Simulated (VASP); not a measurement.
Here is a VASP 6.6.1 calculation.

The input INCAR:

```
PREC = Accurate
ENCUT = 520
EDIFF = 1E-7
ISMEAR = 0
SIGMA = 0.05
LREAL = F
LASPH = T
NELM = 150
ALGO = Normal
ISIF = 2
LWAVE = F
LCHARG = F
ISPIN = 2
MAGMOM = 0 0 0 0 0 0 0 0 0 0 0 0 1
LORBIT = 11
GGA = PE
IVDW = 12
NBANDS = 72
```

Contents of KPOINTS:

```
regular mesh
0
Gamma
  2 2 3
```

File POSCAR:

```
Sn4S8F
1.0
   -3.6050000000     -6.2440430000      0.0000000000
    5.4075000000     -3.1220220000      0.0000000000
    0.0000000000      0.0000000000      5.4600000000
Sn S F
4 8 1
Direct
    0.7571502123      0.4916326201      0.0113997211
    0.4954321918     -0.0018855841     -0.0049888802
    0.2440153026      0.4921512448      0.0113301184
   -0.0010949976     -0.0098191370     -0.0916590433
    0.5011656832      0.6550243464      0.7544618111
    0.5001114713      0.3253470500      0.2715677175
    0.2629272024      0.1669081881      0.7035307863
    0.1909788985      0.8298154067      0.2521291373
    0.0013534506      0.6258217397      0.7037748750
    0.0005505770      0.2900824827      0.2454495993
    0.7329880438      0.1646073753      0.7067435821
    0.8184136683      0.8254944036      0.2551362601
    0.5069245960      0.8155392638      0.3149963154
```

Potentials or basis: VASP PAW PBE potentials, release 64 (Sn_d, S, F).

Command:

```sh
$ cat potpaw_PBE.64/Sn_d/POTCAR potpaw_PBE.64/S/POTCAR potpaw_PBE.64/F/POTCAR > POTCAR
$ mpirun -np 1 vasp_std > vasp.out
```

Question: Predict the largest force.

Answer: 0.111 eV/Å.

Question: Predict the pressure.

Answer: 7.6 GPa.

Question: Predict the net moment.

Answer: 0.00 μB per cell.

Question: What does it give for the dispersion energy per atom?

Answer: -0.350 eV.

Forces in eV/Å, atoms in the order of the input:
```
Sn   0.010 -0.010 -0.005
Sn   0.044 -0.032 -0.097
Sn   0.014 -0.008 -0.008
Sn   0.003  0.004 -0.011
S    0.001  0.007  0.017
S   -0.018  0.013 -0.014
S   -0.020  0.017  0.006
S   -0.023 -0.005  0.008
S    0.017 -0.022  0.019
S    0.024 -0.012  0.004
S   -0.007 -0.001  0.004
S   -0.003  0.021  0.015
F   -0.041  0.027  0.063
```

Caveat: the k points lie up to 0.50 Å⁻¹ apart.

Timing: the PBE+D3(BJ) single point behind this (13 atoms in its input) took 8.4 min of wall time on one MPI rank of Intel Xeon 8259CL. The host was shared with other jobs, which can slow a run.
